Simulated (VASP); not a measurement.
Here is a VASP 6.6.1 calculation.

The input INCAR:

```
PREC = Accurate ; ENCUT = 420
EDIFF = 1E-6 ; ISMEAR = 0
SIGMA = 0.05 ; LREAL = F
LASPH = T ; NELM = 120
ALGO = Normal ; ISIF = 2
LWAVE = F ; LCHARG = F
GGA = PE ; NBANDS = 36
NELECT = 48.0 ; GGA_COMPAT = F
```

File KPOINTS:

```
Automatic mesh
0
Gamma
  4 6 6
```

Contents of POSCAR:

```
B6P6H
1.0
    0.0000000000      0.0000000000     -5.3056159552
    4.7996152817      2.7710591750      0.0000000000
    0.0000000001     -5.5421183499      0.0000000000
B P H
6 6 1
Direct
    0.4996208853      0.6666666667      0.6666666667
    0.4996208853      0.3333333333      1.0000000000
    0.4996208853      1.0000000000      0.3333333333
    0.9996208853      0.3333333333      0.3333333333
    0.9996208853      1.0000000000      0.6666666667
    0.9996208853      0.6666666667      0.0000000000
    0.1253791147      0.6666666667      0.6666666667
    0.1253791147      0.3333333333      1.0000000000
    0.1253791147      1.0000000000      0.3333333333
    0.6253791147      0.3333333333      0.3333333333
    0.6253791147      1.0000000000      0.6666666667
    0.6253791147      0.6666666667      0.0000000000
    1.2496208853      1.1111111111      0.8888888889
```

Potentials or basis: VASP PAW PBE potentials, release 64 (B, P, H).

Command:

```bash
$ cat potpaw_PBE.64/B/POTCAR potpaw_PBE.64/P/POTCAR potpaw_PBE.64/H/POTCAR > POTCAR
$ mpirun -np 1 vasp_std > vasp.out
```

(1) Estimate the largest force.

Answers

(1) 7.855 eV/Å.

Caveat: the cell carries a net charge on a neutralising background, which shifts energy and pressure.

The PBE single point behind this (13 atoms in its input) needed 5.4 min of wall time on one MPI rank of virtual AMD Turin. The host was shared with other jobs.
